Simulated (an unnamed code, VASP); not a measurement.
## FePt: VASP beside the unnamed code

The input INCAR:

```
  ALGO = Fast
  EDIFF = 1E-6
  ENCUT = 520
  ISIF = 2
  ISMEAR = 0
  ISPIN = 2
  LASPH = True
  LCHARG = False
  LMAXMIX = 4
  LORBIT = 11
  LREAL = False
  LWAVE = False
  MAGMOM = 3.28 0.42
  NBANDS = 20
  NELM = 150
  PREC = Accurate
  SIGMA = 0.1
```

The input KPOINTS:

```
k-points
0
Gamma
  16 16 12
```

Contents of POSCAR:

```
FePt
1.0
    2.7287941274      0.0000000000      0.0000000000
    0.0000000000      2.7287941274      0.0000000000
    0.0000000000      0.0000000000      3.7665064132
Fe Pt
1 1
Direct
    0.0000000000      0.0000000000      0.0000000000
    0.5000000000      0.5000000000      0.5000000000
```

Input for the unnamed code:

```yaml
crystal:
  lattice:
    - [2.7287941274, 0.0, 0.0]
    - [0.0, 2.7287941274, 0.0]
    - [0.0, 0.0, 3.7665064132]
  atoms:
    - { symbol: Fe, position: [0.0, 0.0, 0.0], spin: 3.28 }
    - { symbol: Pt, position: [0.5, 0.5, 0.5], spin: 0.42 }
basis:
  ecutwfc: 420
kpoints:
  mp_grid: { grid: [16, 16, 12] }
  band_path:
    path:
      - [[0.0, 0.0, 0.0], [0.0, 0.5, 0.0], [0.5, 0.5, 0.0], [0.0, 0.0, 0.0], [0.0, 0.0, 0.5], [0.0, 0.5, 0.5], [0.5, 0.5, 0.5], [0.0, 0.0, 0.5]]
      - [[0.0, 0.5, 0.0], [0.0, 0.5, 0.5]]
      - [[0.5, 0.5, 0.0], [0.5, 0.5, 0.5]]
    npoints: 14
hamiltonian:
  xc: lda
scf:
  occupations: { method: gaussian, width: 0.1 }
  n_extra_bands: 6
output:
  forces: true
  stress: true
  eigenvalues: true
  populations: true
  dos: { projected: true, de: 0.02, nscf_kmesh: { grid: [24, 24, 18] } }
  bader: true
magnetization:
  spin_polarized: true
```

Alike in both runs: task single point; functional LDA; k mesh 16 × 16 × 12; occupations gaussian, width 0.1 eV; collinear spin.

|  | VASP | unnamed code |
| --- | --- | --- |
| version | VASP 6.6.1 | unnamed code |
| potentials or method | VASP PAW LDA potentials, release 64 (Fe, Pt) | scalar-relativistic, plane waves, PAW |
| plane-wave cutoff (eV) | 520 | 420 |
| valence electrons in the cell | 18 | 34 |

|  | VASP | unnamed code | unnamed code less VASP |
| --- | --- | --- | --- |
| gap on the k mesh at the Fermi level (eV) | none | none | - |
| pressure (GPa) | -16.0 | -15.7 | +0.31 |
| traceless stress, the component that is largest in VASP (GPa) | 0.68 | 0.50 | -0.182 |
| net moment per atom (μB) | 1.59 | 1.62 | +0.026 |
| size of the moment on the site where the two differ most (μB) | 2.80 | 2.89 | +0.086 |

LDA's correlation is that of Perdew and Zunger in VASP and of Perdew and Wang (1992) in the unnamed code. Site moments also hang on the region over which each program counts them. A gap of «none» marks a metal or a gap that the smearing closes. VASP's potentials hold 18 valence electrons a cell and the unnamed code's 34, so a difference there can come from the potentials and not from the codes.

Spin-orbit coupling is off throughout.

Time and hardware:

- unnamed code: 42 s of wall time on 1 thread of an AMD EPYC 9R45 (Zen 5), started by `dft run input.yaml --threads 1 --pin off --max-ram 2560MiB --backend cpu --events-out ev --progress --plain --runs-dir out`.

Each run was timed once on a shared host, so it is rough. A time includes anything else that the run computed. The unnamed code was a development build.
